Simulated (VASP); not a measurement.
# TePb (Fm-3m) in VASP: single point with PBE

Aim: the single point of TePb with PBE.

All numbers are computed with VASP 6.6.1; they aren't measurements. Logs are shortened: lines on timing, memory, paths and dates and some standing lists are left out, and cuts for length are marked.

### 1 The cell of the first run

The structure is cubic, space group Fm-3m (No. 225). Conventional cell: a = 6.462 Å, b = 6.462 Å, c = 6.462 Å, α = 90.00°, β = 90.00°, γ = 90.00°. Within 4.3 Å of Te (site symmetry m-3m) lie 6 Pb at 3.23 Å. Within 4.3 Å of Pb (site symmetry m-3m) lie 6 Te at 3.23 Å.

### 2 Single point, PBE

File INCAR:

```
  PREC = Accurate
  ENCUT = 500
  EDIFF = 1E-6
  ISMEAR = 0
  SIGMA = 0.05
  LREAL = False
  LASPH = True
  NELM = 120
  ALGO = Normal
  ISIF = 2
  LWAVE = False
  LCHARG = True
  GGA = PE
  LELF = True
  LVHAR = True
  NBANDS = 17
  GGA_COMPAT = False
```

File KPOINTS:

```
regular mesh
0
Gamma
  10 10 10
```

File POSCAR:

```
TePb
1.0
    0.0000000000      3.2310000000      3.2310000000
    3.2310000000      0.0000000000      3.2310000000
    3.2310000000      3.2310000000      0.0000000000
Te Pb
1 1
Direct
    0.5000000000      0.5000000000      0.5000000000
    0.0000000000      0.0000000000      0.0000000000
```

Potentials or basis: VASP PAW PBE potentials, release 64 (Te, Pb_d).

Run with:

```
$ cat potpaw_PBE.64/Te/POTCAR potpaw_PBE.64/Pb_d/POTCAR > POTCAR
$ mpirun -np 1 vasp_std > vasp.out
```

OUTCAR:

```text
PREC = Accurate
   ENCUT = 500
   EDIFF = 1E-6
   ISMEAR = 0
   LREAL = False
   LASPH = True
   NELM = 120
   ISIF = 2
   GGA = PE

 ion  position               nearest neighbor table
   1  0.500  0.500  0.500-   2 3.23   2 3.23   2 3.23   2 3.23   2 3.23   2 3.23
   2  0.000  0.000  0.000-   1 3.23   1 3.23   1 3.23   1 3.23   1 3.23   1 3.23

  LATTYP: Found a face centered cubic cell.
 ALAT       =     6.4620000000

  Lattice vectors:

 A1 = (   0.0000000000,   3.2310000000,   3.2310000000)
 A2 = (   3.2310000000,   0.0000000000,   3.2310000000)
 A3 = (   3.2310000000,   3.2310000000,   0.0000000000)

Analysis of symmetry for initial positions (statically):
=====================================================================
 Subroutine PRICEL returns:
 Original cell was already a primitive cell.

 Routine SETGRP: Setting up the symmetry group for a
 face centered cubic supercell.

 Subroutine GETGRP returns: Found 48 space group operations
 (whereof 48 operations were pure point group operations)
 out of a pool of 48 trial point group operations.

The static configuration has the point symmetry O_h .

Analysis of symmetry for dynamics (positions and initial velocities):
=====================================================================
 Subroutine PRICEL returns:
 Original cell was already a primitive cell.

 Routine SETGRP: Setting up the symmetry group for a
 face centered cubic supercell.

 Subroutine GETGRP returns: Found 48 space group operations
 (whereof 48 operations were pure point group operations)
 out of a pool of 48 trial point group operations.

The dynamic configuration has the point symmetry O_h .

 Subroutine INISYM returns: Found 48 space group operations
 (whereof 48 operations are pure point group operations),
 and found     1 'primitive' translations

----------------------------------------------------------------------------------------

                                     Primitive cell

  volume of cell :      67.4592

  direct lattice vectors                    reciprocal lattice vectors
     0.000000000  3.231000000  3.231000000    -0.154750851  0.154750851  0.154750851
     3.231000000  0.000000000  3.231000000     0.154750851 -0.154750851  0.154750851
     3.231000000  3.231000000  0.000000000     0.154750851  0.154750851 -0.154750851

  length of vectors
     4.569324020  4.569324020  4.569324020     0.268036337  0.268036337  0.268036337

  position of ions in fractional coordinates (direct lattice)
     0.500000000  0.500000000  0.500000000
     0.000000000  0.000000000  0.000000000

  ion indices of the primitive-cell ions
   primitive index   ion index
                 1           1
                 2           2

----------------------------------------------------------------------------------------

 KPOINTS: regular mesh

Automatic generation of k-mesh.
 Grid dimensions read from file:
 generate k-points for:   10   10   10

 Generating k-lattice:

  Cartesian coordinates                     Fractional coordinates (reciprocal lattice)
    -0.015475085  0.015475085  0.015475085     0.100000000  0.000000000  0.000000000
     0.015475085 -0.015475085  0.015475085     0.000000000  0.100000000  0.000000000
     0.015475085  0.015475085 -0.015475085     0.000000000  0.000000000  0.100000000

  Length of vectors
     0.026803634  0.026803634  0.026803634

  Shift w.r.t. Gamma in fractional coordinates (k-lattice)
     0.000000000  0.000000000  0.000000000

 Subroutine IBZKPT returns following result:
 ===========================================

 Found     47 irreducible k-points:

 Following reciprocal coordinates:
            Coordinates               Weight
  0.000000  0.000000  0.000000      1.000000
  0.100000  0.000000  0.000000      8.000000
  0.200000  0.000000  0.000000      8.000000
  0.300000  0.000000  0.000000      8.000000
  0.400000  0.000000  0.000000      8.000000
  0.500000  0.000000  0.000000      4.000000
[... 16 lines left out ...]
  0.300000  0.300000  0.000000      6.000000
  0.400000  0.300000  0.000000     24.000000
 [... further k-points ...]
   k-points           NKPTS =     47   k-points in BZ     NKDIM =     47   number of bands    NBANDS=     17
   number of dos      NEDOS =    301   number of ions     NIONS =      2
   total plane-waves  NPLWV =  46656
   dimension x,y,z NGX =    36 NGY =   36 NGZ =   36
   dimension x,y,z NGXF=    72 NGYF=   72 NGZF=   72
   ions per type =               1   1
   NGX,Y,Z   is equivalent  to a cutoff of  13.10, 13.10, 13.10 a.u.
   NGXF,Y,Z  is equivalent  to a cutoff of  26.20, 26.20, 26.20 a.u.
 SYSTEM =  unknown system
   PREC   = accura    normal or accurate (medium, high low for compatibility)
   ISTART =      0    job   : 0-new  1-cont  2-samecut
   ICHARG =      2    charge: 1-file 2-atom 10-const
   ISPIN  =      1    spin polarized calculation?
   LNONCOLLINEAR =      F non collinear calculations
   LSORBIT =      F    spin-orbit coupling
   LASPH  =      T    aspherical Exc in radial PAW
   ENCUT  =  500.0 eV  36.75 Ry    6.06 a.u.   8.33  8.33  8.33*2*pi/ulx,y,z
   NELM   =    120;   NELMIN=  2; NELMDL= -5     # of ELM steps
   EDIFF  = 0.1E-05   stopping-criterion for ELM
   LREAL  =      F    real-space projection
   EDIFFG = 0.1E-04   stopping-criterion for IOM
   NSW    =      0    number of steps for IOM
   IBRION =     -1    ionic relax: 0-MD 1-quasi-New 2-CG
   NFREE  =      0    steps in history (QN), initial steepest desc. (CG)
   ISIF   =      2    stress and relaxation
   ISYM   =      2    0-nonsym 1-usesym 2-fastsym
   POTIM  = 0.5000    time-step for ionic-motion
   TEBEG  =    0.0;   TEEND  =   0.0 temperature during run
   PSTRESS=    0.0 pullay stress
   NELECT =      20.0000    total number of electrons
   NUPDOWN=      -1.0000    fix difference up-down
   EMIN   =  10.00;   EMAX   =-10.00  energy-range for DOS
   EFERMI =   0.00;   METHOD = LEGACY
   ISMEAR =     0;   SIGMA  =   0.05  broadening in eV -4-tet -1-fermi 0-gaus
   EFERMI_NEDOS =   21; number of points for ismear=-14 and -15
   IALGO  =     38    algorithm
   IMIX   =      4    mixing-type and parameters
     AMIX     =   0.40;   BMIX     =  1.00
     AMIX_MAG =   1.60;   BMIX_MAG =  1.00
  volume/ion in A,a.u.               =      33.73       227.62
  Fermi-wavevector in a.u.,A,eV,Ry     =   1.091619  2.062861 16.213147  1.191633
  Thomas-Fermi vector in A             =   2.227868
   LORBIT       =      0    0 simple, 1 ext, 2 COOP (PROOUT), +10 PAW based schemes
   GGA     = PE    functional components
   LHFCALC =     F    Hartree Fock is set to
   AEXX    =    0.0000 exact exchange contribution
   IVDW    =     0    specifies the selected vdW correction
   LEPSILON=     F    determine dielectric tensor
   LRPA    =     F    only Hartree local field effects (RPA)
 non-spin polarized calculation
 Gauss-broadening in eV      SIGMA  =   0.05
  energy-cutoff  :      500.00
  volume of cell :       67.46
 maximum number of plane-waves:      1736
 NGX is ok and might be reduce to    36

 number of electron      20.0000003 magnetization

 Free energy of the ion-electron system (eV)
  ---------------------------------------------------
  ext. energy  EPLUGINS =         0.00000000
  ---------------------------------------------------
  free energy    TOTEN  =        -7.50146407 eV

  energy without entropy =       -7.50146407  energy(sigma->0) =       -7.50146407

 E-fermi :   5.8515     XC(G=0):  -9.3002

 val. band max:        5.6257425259   @ k =   0.5000   0.0000   0.0000
 cond. band min:       6.3612783787   @ k =   0.5000   0.0000   0.0000
 fundamental gap:      0.7355358527
 Fermi energy:         5.8514868791

 k-point     1 :       0.0000    0.0000    0.0000
  band No.  band energies     occupation
      1     -11.0955      2.00000
      2     -11.0955      2.00000
      3     -11.0864      2.00000
      4     -11.0864      2.00000
      5     -11.0864      2.00000
      6      -6.3941      2.00000
[... 9 lines left out ...]
     16      11.4209      0.00000
     17      12.9903      0.00000

 k-point     2 :       0.1000    0.0000    0.0000
  band No.  band energies     occupation
      1     -11.0967      2.00000
      2     -11.0967      2.00000
      3     -11.0861      2.00000
      4     -11.0850      2.00000
      5     -11.0850      2.00000
      6      -6.3082      2.00000
[... 9 lines left out ...]
     16      11.6124      0.00000
     17      13.7238      0.00000

 k-point     3 :       0.2000    0.0000    0.0000
  band No.  band energies     occupation
      1     -11.1003      2.00000
      2     -11.1003      2.00000
      3     -11.0855      2.00000
      4     -11.0808      2.00000
      5     -11.0808      2.00000
      6      -6.0563      2.00000
[... 9 lines left out ...]
     16      12.1368      0.00000
     17      15.1393      0.00000

 k-point     4 :       0.3000    0.0000    0.0000
  band No.  band energies     occupation
      1     -11.1050      2.00000
      2     -11.1050      2.00000
      3     -11.0847      2.00000
      4     -11.0753      2.00000
      5     -11.0753      2.00000
      6      -5.6639      2.00000
[... 9 lines left out ...]
     16      12.9551      0.00000
     17      16.5397      0.00000
[... 343 lines left out ...]
      1     -11.1067      2.00000
      2     -11.1063      2.00000
      3     -11.0832      2.00000
      4     -11.0770      2.00000
      5     -11.0739      2.00000
      6      -5.5368      2.00000
[... 9 lines left out ...]
     16      14.3023      0.00000
     17      14.7903      0.00000

 k-point    23 :       0.3000    0.3000    0.0000
  band No.  band energies     occupation
      1     -11.1314      2.00000
      2     -11.0929      2.00000
      3     -11.0882      2.00000
      4     -11.0698      2.00000
      5     -11.0698      2.00000
      6      -5.4477      2.00000
[... 9 lines left out ...]
     16      14.5392      0.00000
     17      14.9184      0.00000

 k-point    24 :       0.4000    0.3000    0.0000
  band No.  band energies     occupation
      1     -11.1392      2.00000
      2     -11.0927      2.00000
      3     -11.0888      2.00000
      4     -11.0670      2.00000
      5     -11.0659      2.00000
      6      -5.1384      2.00000
[... 9 lines left out ...]
     16      15.2770      0.00000
     17      15.7922      0.00000

 [... further k-points ...]

------------------------ aborting loop because EDIFF is reached ----------------------------------------

  FORCE on cell =-STRESS in cart. coord.  units (eV):
  Direction    XX          YY          ZZ          XY          YZ          ZX
  --------------------------------------------------------------------------------------
  -------------------------------------------------------------------------------------
  Total        0.8723717      0.8723717      0.8723717      0.0000000      0.0000000     -0.0000000
  in kB       20.7191186     20.7191186     20.7191186      0.0000000      0.0000000     -0.0000000
  external PRESSURE =      20.7191186 kB  Pullay stress =       0.0000000 kB

 VOLUME and BASIS-vectors are now :
 -----------------------------------------------------------------------------
  energy-cutoff  :      500.00
  volume of cell :       67.46
      direct lattice vectors                 reciprocal lattice vectors
     0.000000000  3.231000000  3.231000000    -0.154750851  0.154750851  0.154750851
     3.231000000  0.000000000  3.231000000     0.154750851 -0.154750851  0.154750851
     3.231000000  3.231000000  0.000000000     0.154750851  0.154750851 -0.154750851

 POSITION                                       TOTAL-FORCE (eV/Angst)
 -----------------------------------------------------------------------------------
      3.23100      3.23100      3.23100         0.000000      0.000000      0.000000
      0.00000      0.00000      0.00000         0.000000      0.000000     -0.000000
 -----------------------------------------------------------------------------------
    total drift:                               -0.000000      0.000000      0.000000

  FREE ENERGIE OF THE ION-ELECTRON SYSTEM (eV)
  ---------------------------------------------------
  free  energy   TOTEN  =        -7.5014640710 eV

  energy  without entropy=       -7.5014640710  energy(sigma->0) =       -7.50146407
```

Wall time 65 s (1 thread of Intel Xeon 8481C, shared host); peak memory 0.23 GiB.

What came out:

- Free energy: -7.5015 eV
- Pressure: 2.1 GPa
- Band gap on the k mesh: 0.74 eV

Caveat: spin-orbit coupling is left out, which moves the levels of the heavy elements. A k mesh can miss the band edges.
